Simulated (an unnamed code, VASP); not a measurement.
**Two plane-wave programs on Li3H3N2**

The input INCAR:

```
  PREC = Accurate
  ENCUT = 1330
  EDIFF = 1E-6
  ISMEAR = 0
  SIGMA = 0.01
  LREAL = False
  LASPH = True
  NELM = 120
  ALGO = Normal
  ISIF = 2
  LWAVE = False
  LCHARG = False
  GGA = CA
  NBANDS = 21
  GGA_COMPAT = False
```

File KPOINTS:

```
Automatic mesh
0
Gamma
  5 5 4
```

File POSCAR:

```
Li3H3N2
1.0
    3.7294630000      0.0000000000      0.0000000000
    0.0000000000      3.4604790000      0.0000000000
   -0.1639040000      0.0000000000      5.1408490000
Li H N
3 3 2
Direct
    0.4582370000      0.0000000000      0.7612630000
    0.9625990000      0.5000000000      0.6834380000
    0.6087300000      0.0000000000      0.3197080000
    0.0391780000      0.2292790000      0.0928740000
    0.3014230000      0.5000000000      0.3672380000
    0.0391780000      0.7707210000      0.0928740000
    0.9492690000      0.0000000000      0.9796920000
    0.4793860000      0.5000000000      0.5269140000
```

Input for the unnamed code:

```yaml
crystal:
  lattice:
    - [3.729463, 0.0, 0.0]
    - [0.0, 3.460479, 0.0]
    - [-0.163904, 0.0, 5.140849]
  atoms:
    - { symbol: Li, position: [0.458237, 0.0, 0.761263] }
    - { symbol: Li, position: [0.962599, 0.5, 0.683438] }
    - { symbol: Li, position: [0.60873, 0.0, 0.319708] }
    - { symbol: H, position: [0.039178, 0.229279, 0.092874] }
    - { symbol: H, position: [0.301423, 0.5, 0.367238] }
    - { symbol: H, position: [0.039178, 0.770721, 0.092874] }
    - { symbol: "N", position: [0.949269, 0.0, 0.979692] }
    - { symbol: "N", position: [0.479386, 0.5, 0.526914] }
kpoints:
  mp_grid: { grid: [5, 5, 4] }
hamiltonian:
  xc: lda
scf:
  occupations: { method: fixed }
basis:
  ecutwfc: "470 eV"
output:
  forces: true
  stress: true
```

Alike in both runs: task single point; functional LDA; k mesh 5 × 5 × 4; no spin polarisation.

|  | VASP | unnamed code |
| --- | --- | --- |
| version | VASP 6.6.1 | unnamed code |
| potentials or method | VASP PAW LDA potentials, release 64 (Li_sv, H_h, N_h) | plane waves, PAW |
| plane-wave cutoff (eV) | 1330 | 470 |
| occupations | gaussian, width 0.01 eV | fixed |
| valence electrons in the cell | 22 | 22 |

```tsv
	VASP	unnamed code	unnamed code less VASP
pressure (GPa)	-4.3	-4.4	-0.05
traceless stress, the component that is largest in VASP (GPa)	0.46	0.35	-0.116
rms of the force components (eV/Å)	0.085	0.065	-0.0196
```

LDA's correlation is that of Perdew and Zunger in VASP and of Perdew and Wang (1992) in the unnamed code. Atom by atom the forces differ by 0.028 eV/Å (rms over components).

Time and hardware:

- unnamed code: 3.5 s of wall time on 1 thread of an Arm Neoverse V2, started by `dft run input.yaml --threads 1 --pin off --max-ram 3072MiB --backend cpu --events-out ev --progress --plain --runs-dir out`.

Each time is that of a single run on a host shared with other jobs, which can slow it. A time includes anything else that the run computed. The unnamed code was a development build. These times show the scale of the cost.
